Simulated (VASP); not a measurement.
# LiF (Pm-3m) in VASP: vibrations by perturbation theory with LDA

Aim: the vibrations by perturbation theory of LiF with LDA.

Everything below comes from runs of VASP 6.6.1. Logs are shortened: lines on timing, memory, paths and dates and some standing lists are left out, and cuts for length are marked.

### 1 The cell of the first run

Symmetry: Pm-3m, No. 221, cubic system. Conventional cell: a = 2.576 Å, b = 2.576 Å, c = 2.576 Å, α = 90.00°, β = 90.00°, γ = 90.00°. Li (site symmetry m-3m) has 8 F at 2.23 Å and 6 Li at 2.58 Å within 3.0 Å. F (site symmetry m-3m) has 8 Li at 2.23 Å and 6 F at 2.58 Å within 3.0 Å.

### 2 Vibrations by perturbation theory, LDA

INCAR reads:

```
  ALGO = Normal
  EDIFF = 1E-8
  ENCUT = 750
  GGA_COMPAT = False
  IBRION = 8
  ISIF = 2
  ISMEAR = 0
  LASPH = True
  LCHARG = False
  LREAL = False
  LWAVE = False
  NELM = 120
  NSW = 1
  PREC = Accurate
  SIGMA = 0.01
```

KPOINTS reads:

```
k-points
0
Gamma
  7 7 7
```

POSCAR reads:

```
LiF
1.0
    2.5764840437      0.0000000000      0.0000000000
    0.0000000000      2.5764840437      0.0000000000
    0.0000000000      0.0000000000      2.5764840437
Li F
1 1
Direct
    0.0000000000      0.0000000000      0.0000000000
    0.5000000000      0.5000000000      0.5000000000
```

Potentials or basis: VASP PAW LDA potentials, release 64 (Li_sv, F).

On the command line:

```
$ cat potpaw_LDA.64/Li_sv/POTCAR potpaw_LDA.64/F/POTCAR > POTCAR
$ mpirun -np 1 vasp_std > vasp.out
```

OUTCAR:

```text
EDIFF = 1E-8
   ENCUT = 750
   IBRION = 8
   ISIF = 2
   ISMEAR = 0
   LASPH = True
   LREAL = False
   NELM = 120
   NSW = 1
   PREC = Accurate

 ion  position               nearest neighbor table
   1  0.000  0.000  0.000-   2 2.23   2 2.23   2 2.23   2 2.23   2 2.23   2 2.23   2 2.23   2 2.23

   2  0.500  0.500  0.500-   1 2.23   1 2.23   1 2.23   1 2.23   1 2.23   1 2.23   1 2.23   1 2.23

  LATTYP: Found a simple cubic cell.
 ALAT       =     2.5764840437

  Lattice vectors:

 A1 = (   2.5764840437,   0.0000000000,   0.0000000000)
 A2 = (   0.0000000000,   2.5764840437,   0.0000000000)
 A3 = (   0.0000000000,   0.0000000000,   2.5764840437)

Analysis of symmetry for initial positions (statically):
=====================================================================
 Subroutine PRICEL returns:
 Original cell was already a primitive cell.

 Routine SETGRP: Setting up the symmetry group for a
 simple cubic supercell.

 Subroutine GETGRP returns: Found 48 space group operations
 (whereof 48 operations were pure point group operations)
 out of a pool of 48 trial point group operations.

The static configuration has the point symmetry O_h .

Analysis of symmetry for dynamics (positions and initial velocities):
=====================================================================
 Subroutine PRICEL returns:
 Original cell was already a primitive cell.

 Routine SETGRP: Setting up the symmetry group for a
 simple cubic supercell.

 Subroutine GETGRP returns: Found 48 space group operations
 (whereof 48 operations were pure point group operations)
 out of a pool of 48 trial point group operations.

The dynamic configuration has the point symmetry O_h .

 Subroutine INISYM returns: Found 48 space group operations
 (whereof 48 operations are pure point group operations),
 and found     1 'primitive' translations

----------------------------------------------------------------------------------------

                                     Primitive cell

  volume of cell :      17.1034

  direct lattice vectors                    reciprocal lattice vectors
     2.576484044  0.000000000  0.000000000     0.388125827  0.000000000  0.000000000
     0.000000000  2.576484044  0.000000000     0.000000000  0.388125827  0.000000000
     0.000000000  0.000000000  2.576484044     0.000000000  0.000000000  0.388125827

  length of vectors
     2.576484044  2.576484044  2.576484044     0.388125827  0.388125827  0.388125827

  position of ions in fractional coordinates (direct lattice)
     0.000000000  0.000000000  0.000000000
     0.500000000  0.500000000  0.500000000

  ion indices of the primitive-cell ions
   primitive index   ion index
                 1           1
                 2           2

----------------------------------------------------------------------------------------

 KPOINTS: k-points

Automatic generation of k-mesh.
 Grid dimensions read from file:
 generate k-points for:    7    7    7

 Generating k-lattice:

  Cartesian coordinates                     Fractional coordinates (reciprocal lattice)
     0.055446547  0.000000000  0.000000000     0.142857143  0.000000000  0.000000000
     0.000000000  0.055446547  0.000000000     0.000000000  0.142857143  0.000000000
     0.000000000  0.000000000  0.055446547     0.000000000  0.000000000  0.142857143

  Length of vectors
     0.055446547  0.055446547  0.055446547

  Shift w.r.t. Gamma in fractional coordinates (k-lattice)
     0.000000000  0.000000000  0.000000000

 Subroutine IBZKPT returns following result:
 ===========================================

 Found     20 irreducible k-points:

 Following reciprocal coordinates:
            Coordinates               Weight
  0.000000  0.000000  0.000000      1.000000
  0.142857  0.000000  0.000000      6.000000
  0.285714  0.000000  0.000000      6.000000
  0.428571  0.000000  0.000000      6.000000
  0.142857  0.142857  0.000000     12.000000
  0.285714  0.142857  0.000000     24.000000
[... 12 lines left out ...]
  0.428571  0.428571  0.285714     24.000000
  0.428571  0.428571  0.428571      8.000000
   k-points           NKPTS =     20   k-points in BZ     NKDIM =     20   number of bands    NBANDS=      9
   number of dos      NEDOS =    301   number of ions     NIONS =      2
   total plane-waves  NPLWV =  13824
   dimension x,y,z NGX =    24 NGY =   24 NGZ =   24
   dimension x,y,z NGXF=    48 NGYF=   48 NGZF=   48
   ions per type =               1   1
   NGX,Y,Z   is equivalent  to a cutoff of  15.49, 15.49, 15.49 a.u.
   NGXF,Y,Z  is equivalent  to a cutoff of  30.97, 30.97, 30.97 a.u.
 SYSTEM =  unknown system
   PREC   = accura    normal or accurate (medium, high low for compatibility)
   ISTART =      0    job   : 0-new  1-cont  2-samecut
   ICHARG =      2    charge: 1-file 2-atom 10-const
   ISPIN  =      1    spin polarized calculation?
   LNONCOLLINEAR =      F non collinear calculations
   LSORBIT =      F    spin-orbit coupling
   LASPH  =      T    aspherical Exc in radial PAW
   ENCUT  =  750.0 eV  55.12 Ry    7.42 a.u.   5.75  5.75  5.75*2*pi/ulx,y,z
   NELM   =    120;   NELMIN=  2; NELMDL= -5     # of ELM steps
   EDIFF  = 0.1E-07   stopping-criterion for ELM
   LREAL  =      F    real-space projection
   EDIFFG = 0.1E-06   stopping-criterion for IOM
   NSW    =      1    number of steps for IOM
   IBRION =      8    ionic relax: 0-MD 1-quasi-New 2-CG
   NFREE  =      0    steps in history (QN), initial steepest desc. (CG)
   ISIF   =      2    stress and relaxation
   ISYM   =      2    0-nonsym 1-usesym 2-fastsym
   POTIM  = 0.5000    time-step for ionic-motion
   TEBEG  =    0.0;   TEEND  =   0.0 temperature during run
   PSTRESS=    0.0 pullay stress
   NELECT =      10.0000    total number of electrons
   NUPDOWN=      -1.0000    fix difference up-down
   EMIN   =  10.00;   EMAX   =-10.00  energy-range for DOS
   EFERMI =   0.00;   METHOD = LEGACY
   ISMEAR =     0;   SIGMA  =   0.01  broadening in eV -4-tet -1-fermi 0-gaus
   EFERMI_NEDOS =   21; number of points for ismear=-14 and -15
   IALGO  =     38    algorithm
   IMIX   =      4    mixing-type and parameters
     AMIX     =   0.40;   BMIX     =  1.00
     AMIX_MAG =   1.60;   BMIX_MAG =  1.00
  volume/ion in A,a.u.               =       8.55        57.71
  Fermi-wavevector in a.u.,A,eV,Ry     =   1.368928  2.586899 25.496838  1.873965
  Thomas-Fermi vector in A             =   2.494849
   LORBIT       =      0    0 simple, 1 ext, 2 COOP (PROOUT), +10 PAW based schemes
   GGA     = CA    functional components
   LHFCALC =     F    Hartree Fock is set to
   AEXX    =    0.0000 exact exchange contribution
   IVDW    =     0    specifies the selected vdW correction
   LEPSILON=     F    determine dielectric tensor
   LRPA    =     F    only Hartree local field effects (RPA)
 non-spin polarized calculation
 Gauss-broadening in eV      SIGMA  =   0.01
  energy-cutoff  :      750.00
  volume of cell :       17.10
 maximum number of plane-waves:       812
 NGX is ok and might be reduce to    24

--------------------------------------- Ionic step        1  -------------------------------------------

 number of electron      10.0000008 magnetization

 Free energy of the ion-electron system (eV)
  ---------------------------------------------------
  ext. energy  EPLUGINS =         0.00000000
  ---------------------------------------------------
  free energy    TOTEN  =        -9.85560633 eV

  energy without entropy =       -9.85560633  energy(sigma->0) =       -9.85560633

 E-fermi :  -0.2641     XC(G=0): -10.4764

 val. band max:       -0.3733665638   @ k =   0.4286   0.4286   0.0000
 cond. band min:       6.7914908157   @ k =   0.0000   0.0000   0.0000
 fundamental gap:      7.1648573795
 Fermi energy:        -0.2641298334

 k-point     1 :       0.0000    0.0000    0.0000
  band No.  band energies     occupation
      1     -41.9978      2.00000
      2     -20.6705      2.00000
      3      -1.0106      2.00000
      4      -1.0106      2.00000
      5      -1.0106      2.00000
      6       6.7915      0.00000
      7      17.9632      0.00000
      8      17.9632      0.00000
      9      19.9466      0.00000
[... 217 lines left out ...]
 k-point    20 :       0.4286    0.4286    0.4286
  band No.  band energies     occupation
      1     -41.8750      2.00000
      2     -19.3150      2.00000
      3      -2.6638      2.00000
      4      -2.5436      2.00000
      5      -2.5436      2.00000
      6      10.6397      0.00000
      7      10.6727      0.00000
      8      10.6727      0.00000
      9      22.7223      0.00000

------------------------ aborting loop because EDIFF is reached ----------------------------------------

  FORCE on cell =-STRESS in cart. coord.  units (eV):
  Direction    XX          YY          ZZ          XY          YZ          ZX
  --------------------------------------------------------------------------------------
  -------------------------------------------------------------------------------------
  Total       -0.9716168     -0.9716168     -0.9716168     -0.0000000     -0.0000000     -0.0000000
  in kB      -91.0171521    -91.0171521    -91.0171521     -0.0000000     -0.0000000     -0.0000000
  external PRESSURE =     -91.0171521 kB  Pullay stress =       0.0000000 kB

 VOLUME and BASIS-vectors are now :
 -----------------------------------------------------------------------------
  energy-cutoff  :      750.00
  volume of cell :       17.10
      direct lattice vectors                 reciprocal lattice vectors
     2.576484044  0.000000000  0.000000000     0.388125827  0.000000000  0.000000000
     0.000000000  2.576484044  0.000000000     0.000000000  0.388125827  0.000000000
     0.000000000  0.000000000  2.576484044     0.000000000  0.000000000  0.388125827

 POSITION                                       TOTAL-FORCE (eV/Angst)
 -----------------------------------------------------------------------------------
      0.00000      0.00000      0.00000         0.000000      0.000000      0.000000
      1.28824      1.28824      1.28824         0.000000      0.000000      0.000000
 -----------------------------------------------------------------------------------
    total drift:                                0.000000      0.000000     -0.000000

  FREE ENERGIE OF THE ION-ELECTRON SYSTEM (eV)
  ---------------------------------------------------
  free  energy   TOTEN  =        -9.8556063320 eV

  energy  without entropy=       -9.8556063320  energy(sigma->0) =       -9.85560633

[... ionic steps 2 to 3 ...]

--------------------------------------- Ionic step        4  -------------------------------------------

------------------------ aborting loop because EDIFF is reached ----------------------------------------

[... ionic steps 5 to 6 ...]

--------------------------------------- Ionic step        7  -------------------------------------------

 Free energy of the ion-electron system (eV)
  ---------------------------------------------------
  ---------------------------------------------------
  free energy    TOTEN  =        -0.51425380 eV

  energy without entropy =       -0.51425380

------------------------ aborting loop because EDIFF is reached ----------------------------------------

 INTERNAL STRAIN TENSOR  FOR ION    2  DIRECTION 1   (eV/Angst):
 -----------------------------------------------------------------------------
    -0.00374  0.00000  0.00000
     0.00000  0.00853  0.00000
     0.00000  0.00000  0.00853

 INTERNAL STRAIN TENSOR FOR ION    2 for displacements in x,y,z  (eV/Angst):
          X           Y           Z          XY          YZ          ZX
  --------------------------------------------------------------------------------
  x     0.00000     0.00000     0.00000     0.00000     0.00000     0.00000
  y     0.00000     0.00000     0.00000     0.00000     0.00000     0.00000
  z     0.00000     0.00000     0.00000     0.00000     0.00000     0.00000

 SECOND DERIVATIVES (NOT SYMMETRIZED)
 ------------------------------------
               1X          1Y          1Z          2X          2Y          2Z
  1X     0.678806    0.000000   -0.000000   -0.678806   -0.000000    0.000000
  1Y    -0.000000    0.678806    0.000000    0.000000   -0.678806   -0.000000
  1Z     0.000000    0.000000    0.678806   -0.000000   -0.000000   -0.678806
  2X    -0.691410   -0.000000    0.000000    0.691410    0.000000   -0.000000
  2Y    -0.000000   -0.691410   -0.000000    0.000000    0.691410    0.000000
  2Z    -0.000000   -0.000000   -0.691410    0.000000    0.000000    0.691410

 Eigenvectors and eigenvalues of the dynamical matrix
 ----------------------------------------------------

   1 f  =    0.023388 THz     0.146954 2PiTHz    0.780154 cm-1     0.096727 meV
             X         Y         Z           dx          dy          dz
      0.000000  0.000000  0.000000     0.461973   -0.243856   -0.017110
      1.288242  1.288242  1.288242     0.753544   -0.397763   -0.027909
[... 21 lines left out ...]
   6 f/i=    5.706263 THz    35.853511 2PiTHz  190.340462 cm-1    23.599199 meV
             X         Y         Z           dx          dy          dz
      0.000000  0.000000  0.000000    -0.000000   -0.000000   -0.852539
      1.288242  1.288242  1.288242     0.000000    0.000000    0.522664

--------------------------------------------------------------------------------------------------------

 ELASTIC MODULI CONTR FROM IONIC RELAXATION (kBar)
 Direction    XX          YY          ZZ          XY          YZ          ZX
 --------------------------------------------------------------------------------
 XX           0.0000      0.0000      0.0000      0.0000      0.0000      0.0000
 YY           0.0000      0.0000      0.0000      0.0000      0.0000      0.0000
 ZZ           0.0000      0.0000      0.0000      0.0000      0.0000      0.0000
 XY           0.0000      0.0000      0.0000      0.0000      0.0000      0.0000
 YZ           0.0000      0.0000      0.0000      0.0000      0.0000      0.0000
 ZX           0.0000      0.0000      0.0000      0.0000      0.0000      0.0000
 --------------------------------------------------------------------------------
```

Run time: 26 s. Hardware: 1 thread of Intel Xeon Platinum 8375C at 2.90GHz (Ice Lake), shared host; peak memory 0.15 GiB.

Results:

```
Highest phonon frequency at Γ, LO-TO splitting left out : 1 cm⁻¹
Most unstable mode                                      : 190i cm⁻¹
```

Phonon frequencies in cm⁻¹ (negative: imaginary):
| q point | frequencies |
| --- | --- |
| (0.000, 0.000, 0.000) | -190 -190 -190 1 1 1 |

Caveat: the cell stands under pressure or tension, which shifts response properties; some modes are imaginary.
